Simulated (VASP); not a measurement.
# CmAs (P1) in VASP: single point with PBE+U

Aim: the single point of CmAs with PBE+U.

Everything below comes from runs of VASP 6.6.1. Logs are shortened: lines on timing, memory, paths and dates and some standing lists are left out, and cuts for length are marked.

### 1 The cell of the first run

The typed cell holds 2 atoms: a = 4.258 Å, b = 4.223 Å, c = 4.160 Å, α = 57.97°, β = 59.05°, γ = 58.85°.

### 2 Single point, PBE+U, collinear spin

File INCAR:

```
SYSTEM = CmAs
ALGO     = Normal         ! electronic algorithm
EDIFF    = 1E-6           ! SCF threshold, eV
ENCUT    = 520            ! plane-wave cutoff, eV
GGA      = PE             ! functional
ISIF     = 2              ! what is computed and relaxed
ISMEAR   = -1             ! smearing method
ISPIN    = 2              ! spin polarisation
LASPH    = .TRUE.         ! aspherical terms in the spheres
LCHARG   = .TRUE.         ! write CHGCAR
LDAU     = .TRUE.         ! DFT+U
LDAUJ    = 0 0          
LDAUL    = 3 -1           ! shell
LDAUPRINT= 1            
LDAUTYPE = 2            
LDAUU    = 5.51 0         ! U, eV
LELF     = .TRUE.         ! ELF
LMAXMIX  = 6              ! l up to which the mixer works
LORBIT   = 11             ! projections on sites
LREAL    = .FALSE.        ! projectors in reciprocal space
LVHAR    = .TRUE.       
LWAVE    = .FALSE.        ! write WAVECAR
MAGMOM   = 7.42 -0.13     ! initial moments
NBANDS   = 22             ! bands
NELM     = 150            ! most SCF steps
PREC     = Accurate       ! precision mode
SIGMA    = 0.1            ! smearing width, eV
```

File KPOINTS:

```
Automatic mesh
0
Gamma
  5 5 5
  0 0.5 0.5
```

File POSCAR:

```
CmAs
1.0
    0.0233750000      2.9948030000      3.0271050000
    2.9871390000      0.0665680000      2.9839110000
    2.9587300000      2.9232010000      0.0949770000
Cm As
1 1
Direct
    0.4499320000      0.4814940000      0.5232860000
    0.9657070000      0.9920620000      0.0707560000
```

Potentials or basis: VASP PAW PBE potentials, release 64 (Cm, As).

On the command line:

```bash
> cat potpaw_PBE.64/Cm/POTCAR potpaw_PBE.64/As/POTCAR > POTCAR
> mpirun -np 1 vasp_std > vasp.out
```

OUTCAR:

```text
SYSTEM = CmAs
   EDIFF = 1E-6
   ENCUT = 520
   GGA = PE
   ISIF = 2
   ISMEAR = -1
   ISPIN = 2
   LASPH = .TRUE.
   LORBIT = 11
   LREAL = .FALSE.
   NELM = 150
   PREC = Accurate

 ion  position               nearest neighbor table
   1  0.450  0.481  0.523-   2 2.74   2 2.80   2 2.88   2 3.06   2 3.12   2 3.14
   2  0.966  0.992  0.071-   1 2.74   1 2.80   1 2.88   1 3.06   1 3.12   1 3.14

  LATTYP: Found a triclinic cell.
 ALAT       =     4.1603134413
 B/A-ratio  =     1.0149945083
 C/A-ratio  =     0.9974141392
 COS(alpha) =     0.0008182715
 COS(beta)  =     0.4748257455
 COS(gamma) =     0.5302978332

  Lattice vectors:

 A1 = (   2.9587300000,   2.9232010000,   0.0949770000)
 A2 = (   2.9871390000,   0.0665680000,   2.9839110000)
 A3 = (   2.9353550000,  -0.0716020000,  -2.9321280000)

Analysis of symmetry for initial positions (statically):
=====================================================================
 Subroutine PRICEL returns:
 Original cell was already a primitive cell.

 Routine SETGRP: Setting up the symmetry group for a
 triclinic supercell.

 Subroutine GETGRP returns: Found  1 space group operations
 (whereof  1 operations were pure point group operations)
 out of a pool of  2 trial point group operations.

The static configuration has the point symmetry C_1 .

Analysis of symmetry for dynamics (positions and initial velocities):
=====================================================================
 Subroutine PRICEL returns:
 Original cell was already a primitive cell.

 Routine SETGRP: Setting up the symmetry group for a
 triclinic supercell.

 Subroutine GETGRP returns: Found  1 space group operations
 (whereof  1 operations were pure point group operations)
 out of a pool of  2 trial point group operations.

The dynamic configuration has the point symmetry C_1 .

Analysis of structural, dynamic, and magnetic symmetry:
=====================================================================
 Subroutine PRICEL returns:
 Original cell was already a primitive cell.

 Routine SETGRP: Setting up the symmetry group for a
 triclinic supercell.

 Subroutine GETGRP returns: Found  1 space group operations
 (whereof  1 operations were pure point group operations)
 out of a pool of  2 trial point group operations.

The overall configuration has the point symmetry C_1 .

 Subroutine INISYM returns: Found  1 space group operations
 (whereof  1 operations are pure point group operations),
 and found     1 'primitive' translations

----------------------------------------------------------------------------------------

                                     Primitive cell

  volume of cell :      51.2230

  direct lattice vectors                    reciprocal lattice vectors
     0.023375000  2.994803000  3.027105000    -0.170162875  0.166817273  0.166625435
     2.987139000  0.066568000  2.983911000     0.167198381 -0.174807609  0.171651162
     2.958730000  2.923201000  0.094977000     0.170523418  0.175168154 -0.174615713

  length of vectors
     4.258257400  4.222695296  4.160313441     0.290770429  0.296609373  0.300420981

[... 79 lines left out ...]
   NELM   =    150;   NELMIN=  2; NELMDL= -5     # of ELM steps
   EDIFF  = 0.1E-05   stopping-criterion for ELM
   LREAL  =      F    real-space projection
   EDIFFG = 0.1E-04   stopping-criterion for IOM
   NSW    =      0    number of steps for IOM
   IBRION =     -1    ionic relax: 0-MD 1-quasi-New 2-CG
   NFREE  =      0    steps in history (QN), initial steepest desc. (CG)
   ISIF   =      2    stress and relaxation
   ISYM   =      2    0-nonsym 1-usesym 2-fastsym
   POTIM  = 0.5000    time-step for ionic-motion
   TEBEG  =    0.0;   TEEND  =   0.0 temperature during run
   PSTRESS=    0.0 pullay stress
   NELECT =      23.0000    total number of electrons
   NUPDOWN=      -1.0000    fix difference up-down
   EMIN   =  10.00;   EMAX   =-10.00  energy-range for DOS
   EFERMI =   0.00;   METHOD = LEGACY
   ISMEAR =    -1;   SIGMA  =   0.10  broadening in eV -4-tet -1-fermi 0-gaus
   EFERMI_NEDOS =   21; number of points for ismear=-14 and -15
   IALGO  =     38    algorithm
   IMIX   =      4    mixing-type and parameters
     AMIX     =   0.40;   BMIX     =  1.00
     AMIX_MAG =   1.60;   BMIX_MAG =  1.00
  volume/ion in A,a.u.               =      25.61       172.83
  Fermi-wavevector in a.u.,A,eV,Ry     =   1.253610  2.368980 21.382078  1.571538
  Thomas-Fermi vector in A             =   2.387455
   LORBIT       =     11    0 simple, 1 ext, 2 COOP (PROOUT), +10 PAW based schemes
 LDA+U is selected, type is set to LDAUTYPE =  2
   angular momentum for each species LDAUL =     3   -1
   U (eV)           for each species LDAUU =   5.5  0.0
   J (eV)           for each species LDAUJ =   0.0  0.0
   GGA     = PE    functional components
   LHFCALC =     F    Hartree Fock is set to
   AEXX    =    0.0000 exact exchange contribution
   IVDW    =     0    specifies the selected vdW correction
   LEPSILON=     F    determine dielectric tensor
   LRPA    =     F    only Hartree local field effects (RPA)
 spin polarized calculation
  energy-cutoff  :      520.00
  volume of cell :       51.22
 maximum number of plane-waves:      1397
   NGX = 15   NGY = 15   NGZ = 15

atom =   1  type =  1  l = 3

 onsite density matrix

spin component  1

  0.9923 -0.0000  0.0003  0.0002 -0.0001 -0.0001  0.0006
 -0.0000  0.9921 -0.0000 -0.0000 -0.0000  0.0000  0.0000
  0.0003 -0.0000  0.9925 -0.0001 -0.0000 -0.0002  0.0000
  0.0002 -0.0000 -0.0001  0.9926  0.0001 -0.0000 -0.0001
 -0.0001 -0.0000 -0.0000  0.0001  0.9922 -0.0000 -0.0003
 -0.0001  0.0000 -0.0002 -0.0000 -0.0000  0.9919  0.0000
  0.0006  0.0000  0.0000 -0.0001 -0.0003  0.0000  0.9924

spin component  2

  0.0119 -0.0001  0.0051  0.0007  0.0002  0.0001  0.0003
 -0.0001  0.0008 -0.0001  0.0004 -0.0001  0.0000  0.0001
  0.0051 -0.0001  0.0095  0.0008 -0.0002  0.0003 -0.0003
  0.0007  0.0004  0.0008  0.0137  0.0002  0.0004 -0.0002
  0.0002 -0.0001 -0.0002  0.0002  0.0084 -0.0002 -0.0040
  0.0001  0.0000  0.0003  0.0004 -0.0002  0.0055 -0.0000
  0.0003  0.0001 -0.0003 -0.0002 -0.0040 -0.0000  0.0115

 occupancies and eigenvectors

  o =  0.0008  v =  0.0000  0.0000  0.0000  0.0000  0.0000  0.0000  0.0000 -0.0056 -0.9995 -0.0086  0.0283 -0.0105  0.0043  0.0017      0.0000  0.0000  0.0000  0.0000  0.0000  0.0000  0.0000  0.0000  0.0000  0.0000  0.0000  0.0000  0.0000  0.0000
  o =  0.0050  v =  0.0000  0.0000  0.0000  0.0000  0.0000  0.0000  0.0000  0.4556  0.0078 -0.5763  0.0179 -0.5482 -0.0587 -0.3949      0.0000  0.0000  0.0000  0.0000  0.0000  0.0000  0.0000  0.0000  0.0000  0.0000  0.0000  0.0000  0.0000  0.0000
  o =  0.0054  v =  0.0000  0.0000  0.0000  0.0000  0.0000  0.0000  0.0000 -0.1494 -0.0023  0.2277  0.0394 -0.1842 -0.9374 -0.1080      0.0000  0.0000  0.0000  0.0000  0.0000  0.0000  0.0000  0.0000  0.0000  0.0000  0.0000  0.0000  0.0000  0.0000
  o =  0.0062  v =  0.0000  0.0000  0.0000  0.0000  0.0000  0.0000  0.0000  0.3887 -0.0042 -0.4845  0.0268  0.5868 -0.3390  0.3925      0.0000  0.0000  0.0000  0.0000  0.0000  0.0000  0.0000  0.0000  0.0000  0.0000  0.0000  0.0000  0.0000  0.0000
  o =  0.0132  v =  0.0000  0.0000  0.0000  0.0000  0.0000  0.0000  0.0000  0.2781 -0.0308  0.2038 -0.8921  0.1626 -0.0367 -0.2380      0.0000  0.0000  0.0000  0.0000  0.0000  0.0000  0.0000  0.0000  0.0000  0.0000  0.0000  0.0000  0.0000  0.0000
  o =  0.0143  v =  0.0000  0.0000  0.0000  0.0000  0.0000  0.0000  0.0000  0.1310 -0.0015  0.0715 -0.2518 -0.5421  0.0017  0.7877      0.0000  0.0000  0.0000  0.0000  0.0000  0.0000  0.0000  0.0000  0.0000  0.0000  0.0000  0.0000  0.0000  0.0000
  o =  0.0163  v =  0.0000  0.0000  0.0000  0.0000  0.0000  0.0000  0.0000 -0.7242 -0.0013 -0.5784 -0.3707 -0.0274 -0.0393  0.0356      0.0000  0.0000  0.0000  0.0000  0.0000  0.0000  0.0000  0.0000  0.0000  0.0000  0.0000  0.0000  0.0000  0.0000
  o =  0.9916  v = -0.7090 -0.0411  0.2876  0.2382  0.1516  0.0558  0.5745  0.0000  0.0000  0.0000  0.0000  0.0000  0.0000  0.0000      0.0000  0.0000  0.0000  0.0000  0.0000  0.0000  0.0000  0.0000  0.0000  0.0000  0.0000  0.0000  0.0000  0.0000
  o =  0.9918  v =  0.0833  0.0225  0.2164  0.0292 -0.0254  0.9662 -0.1032  0.0000  0.0000  0.0000  0.0000  0.0000  0.0000  0.0000      0.0000  0.0000  0.0000  0.0000  0.0000  0.0000  0.0000  0.0000  0.0000  0.0000  0.0000  0.0000  0.0000  0.0000
  o =  0.9920  v =  0.1310  0.7840 -0.0141 -0.0936  0.5896  0.0034  0.1077  0.0000  0.0000  0.0000  0.0000  0.0000  0.0000  0.0000      0.0000  0.0000  0.0000  0.0000  0.0000  0.0000  0.0000  0.0000  0.0000  0.0000  0.0000  0.0000  0.0000  0.0000
  o =  0.9921  v =  0.2112 -0.6042 -0.1688 -0.2291  0.6772  0.0809  0.2104  0.0000  0.0000  0.0000  0.0000  0.0000  0.0000  0.0000      0.0000  0.0000  0.0000  0.0000  0.0000  0.0000  0.0000  0.0000  0.0000  0.0000  0.0000  0.0000  0.0000  0.0000
  o =  0.9925  v = -0.0955 -0.0911  0.7927 -0.3340  0.1847 -0.1963 -0.4124  0.0000  0.0000  0.0000  0.0000  0.0000  0.0000  0.0000      0.0000  0.0000  0.0000  0.0000  0.0000  0.0000  0.0000  0.0000  0.0000  0.0000  0.0000  0.0000  0.0000  0.0000
  o =  0.9927  v = -0.2484  0.0978 -0.1891 -0.8765 -0.2587  0.1044  0.2167  0.0000  0.0000  0.0000  0.0000  0.0000  0.0000  0.0000      0.0000  0.0000  0.0000  0.0000  0.0000  0.0000  0.0000  0.0000  0.0000  0.0000  0.0000  0.0000  0.0000  0.0000
  o =  0.9932  v = -0.5982 -0.0159 -0.4215  0.0376  0.2629  0.0857 -0.6216  0.0000  0.0000  0.0000  0.0000  0.0000  0.0000  0.0000      0.0000  0.0000  0.0000  0.0000  0.0000  0.0000  0.0000  0.0000  0.0000  0.0000  0.0000  0.0000  0.0000  0.0000

 number of electron      23.0000001 magnetization       6.9992471

 Free energy of the ion-electron system (eV)
  ---------------------------------------------------
  ext. energy  EPLUGINS =         0.00000000
  ---------------------------------------------------
  free energy    TOTEN  =       -24.33433135 eV

  energy without entropy =      -24.33044761  energy(sigma->0) =      -24.33238948

 E-fermi :   7.5897     XC(G=0): -10.5286

 val. band max:        7.5368179166   @ k =  -0.0000   0.1000   0.1000
 cond. band min:       7.6871246891   @ k =   0.0000   0.3000   0.3000
 fundamental gap:      0.1503067725
 Fermi energy:         7.5896950745

 spin component 1

 k-point     1 :      -0.0000    0.1000    0.1000
  band No.  band energies     occupation
      1     -44.4536      1.00000
      2     -14.1932      1.00000
      3     -14.1739      1.00000
      4     -14.1501      1.00000
      5      -3.4723      1.00000
      6       1.8714      1.00000
[... 1193 lines left out ...]
     21      16.5343      0.00000
     22      17.2647      0.00000

 [... further k-points ...]
[... 5 lines left out ...]
  --------------------------------------------------------------------------------------
  -------------------------------------------------------------------------------------
  Total        1.4571288      2.5910231      0.9104512     -0.3230854     -0.6271695     -0.2839310
  in kB       45.5767867     81.0432865     28.4775371    -10.1056220    -19.6169152     -8.8809316
  external PRESSURE =      51.6992034 kB  Pullay stress =       0.0000000 kB

 VOLUME and BASIS-vectors are now :
 -----------------------------------------------------------------------------
  energy-cutoff  :      520.00
  volume of cell :       51.22
      direct lattice vectors                 reciprocal lattice vectors
     0.023375000  2.994803000  3.027105000    -0.170162875  0.166817273  0.166625435
     2.987139000  0.066568000  2.983911000     0.167198381 -0.174807609  0.171651162
     2.958730000  2.923201000  0.094977000     0.170523418  0.175168154 -0.174615713

 POSITION                                       TOTAL-FORCE (eV/Angst)
 -----------------------------------------------------------------------------------
      2.99707      2.90918      2.84843         0.813540      1.065078      0.398882
      3.19535      3.16498      5.89024        -0.813540     -1.065078     -0.398882
 -----------------------------------------------------------------------------------
    total drift:                                0.000041      0.000216      0.000040

  FREE ENERGIE OF THE ION-ELECTRON SYSTEM (eV)
  ---------------------------------------------------
  free  energy   TOTEN  =       -24.3343313481 eV

  energy  without entropy=      -24.3304476079  energy(sigma->0) =      -24.33238948

 total charge

# of ion       s       p       d       f       tot
--------------------------------------------------
    1        2.163   6.258   0.780   6.989  16.191
    2        1.213   1.666   0.018   0.000   2.896
--------------------------------------------------
tot          3.376   7.924   0.798   6.989  19.087

 magnetization (x)

# of ion       s       p       d       f       tot
--------------------------------------------------
    1        0.022  -0.103   0.138   6.870   6.927
    2       -0.012  -0.104   0.005   0.000  -0.110
--------------------------------------------------
tot          0.010  -0.207   0.144   6.870   6.817
```

Wall time 85 s (1 thread of Intel Xeon Platinum 8488C (Sapphire Rapids), shared host); peak memory 0.3 GiB.

Results:

| Item | Value |
| --- | --- |
| Free energy | -24.3343 eV |
| Pressure | 5.2 GPa |
| Largest force | 1.398 eV/Å |
| Band gap on the k mesh | 0.15 eV (least direct gap 0.34 eV) |
| Net moment | 7.00 μB per cell |
| Site moments | Cm +6.93; As -0.11 μB |
| Valence electrons inside the program's atomic spheres | Cm 16.19; As 2.90 |

Forces on the atoms (eV/Å):
```
Cm   0.814  1.065  0.399
As  -0.814 -1.065 -0.399
```

Stress tensor (GPa, compression positive):
```
 4.56 -1.01 -0.89
-1.01  8.10 -1.96
-0.89 -1.96  2.85
```

Eigenvalues of the final occupation matrices:
| site | spin | trace | eigenvalues |
| --- | --- | --- | --- |
| site 1 f | 1 | 6.95 | 0.99 0.99 0.99 0.99 0.99 0.99 0.99 |
| site 1 f | 2 | 0.06 | 0.00 0.01 0.01 0.01 0.01 0.01 0.02 |

Caveat: the magnetic or orbital state may not be the lowest; the stress differs along the axes, from 3 to 8 GPa; spin-orbit coupling is left out, which moves the levels of the heavy elements; a shifted mesh leaves out Γ, where band edges can lie; the U is typed as a test and isn't derived for this compound; forces of over 1 eV/Å act on the atoms, so gaps and moduli don't describe the material at rest. A k mesh can miss the band edges.
